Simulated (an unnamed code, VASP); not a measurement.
Given: the input of a run of VASP 6.6.1 on Sn3Se.

Contents of INCAR:

```
ALGO     = Normal         # electronic algorithm
EDIFF    = 1E-7           # SCF threshold, eV
ENCUT    = 520            # plane-wave cutoff, eV
GGA      = PE             # functional
ISIF     = 2              # what is computed and relaxed
ISMEAR   = -1             # smearing method
LASPH    = True           # aspherical terms in the spheres
LCHARG   = True           # write CHGCAR
LELF     = True           # ELF
LREAL    = False          # projectors in reciprocal space
LVHAR    = True         
LWAVE    = False          # write WAVECAR
NBANDS   = 32             # bands
NELM     = 80             # most SCF steps
PREC     = Accurate       # precision mode
SIGMA    = 0.05           # smearing width, eV
```

Contents of KPOINTS:

```
k-points
0
Gamma
  6 6 6
```

Contents of POSCAR:

```
Sn3Se
1.0
    0.0000000000      3.7331380000      3.7331380000
    3.7331380000      0.0000000000      3.7331380000
    3.7331380000      3.7331380000      0.0000000000
Sn Se
3 1
Direct
    0.5035010000      0.4920830000      0.5075440000
    0.7520090000      0.7470480000      0.7516390000
    0.2511160000      0.2466780000      0.2499370000
   -0.0056230000     -0.0007370000     -0.0014700000
```

Potentials or basis: VASP PAW PBE potentials, release 64 (Sn_d, Se).

Run with:

```sh
$ cat potpaw_PBE.64/Sn_d/POTCAR potpaw_PBE.64/Se/POTCAR > POTCAR
$ mpirun -np 1 vasp_std > vasp.out
```

Translate it to the unnamed code. Potentials there: unnamed-code PAW.

As run (the cutoff follows the program's own potentials):

Contents of input.yaml:

```yaml
crystal:
  lattice:
    - [0.0, 3.733138, 3.733138]
    - [3.733138, 0.0, 3.733138]
    - [3.733138, 3.733138, 0.0]
  atoms:
    - { symbol: Sn, position: [0.503501, 0.492083, 0.507544] }
    - { symbol: Sn, position: [0.752009, 0.747048, 0.751639] }
    - { symbol: Sn, position: [0.251116, 0.246678, 0.249937] }
    - { symbol: Se, position: [-0.005623, -0.000737, -0.00147] }
hamiltonian:
  xc: pbe
  pseudopotentials: { kind: paw }
kpoints:
  mp_grid: { grid: [6, 6, 6] }
scf:
  occupations: { method: fermi_dirac, width: 0.05 }
output:
  forces: true
  stress: true
  eigenvalues: true
```

Potentials or basis: unnamed-code PAW.

Command:

```sh
$ dft run input.yaml --threads 2 --pin off --max-ram 5120MiB --backend cpu --events-out ev --progress --plain --runs-dir out
```

Both were run:

|  | VASP | unnamed code | unnamed code less VASP |
| --- | --- | --- | --- |
| gap on the k mesh at the Fermi level (eV) | none | none | - |
| pressure (GPa) | -0.2 | -0.2 | +0.03 |
| rms of the force components (eV/Å) | 0.051 | 0.051 | -0.0001 |

Atom by atom the forces differ by 0.000 eV/Å (rms over components). A gap of «none» marks a metal or a gap that the smearing closes. VASP's potentials hold 48 valence electrons a cell and the unnamed code's 58, so a difference there can come from the potentials and not from the codes.

How long it took:

- unnamed code: 19 s of wall time on 2 threads of an Arm Neoverse V1, started by `dft run input.yaml --threads 2 --pin off --max-ram 5120MiB --backend cpu --events-out ev --progress --plain --runs-dir out`.

Each time is that of a single run on a host shared with other jobs, which can slow it. A time includes anything else that the run computed. The unnamed code was a development build. These times show the scale of the cost.
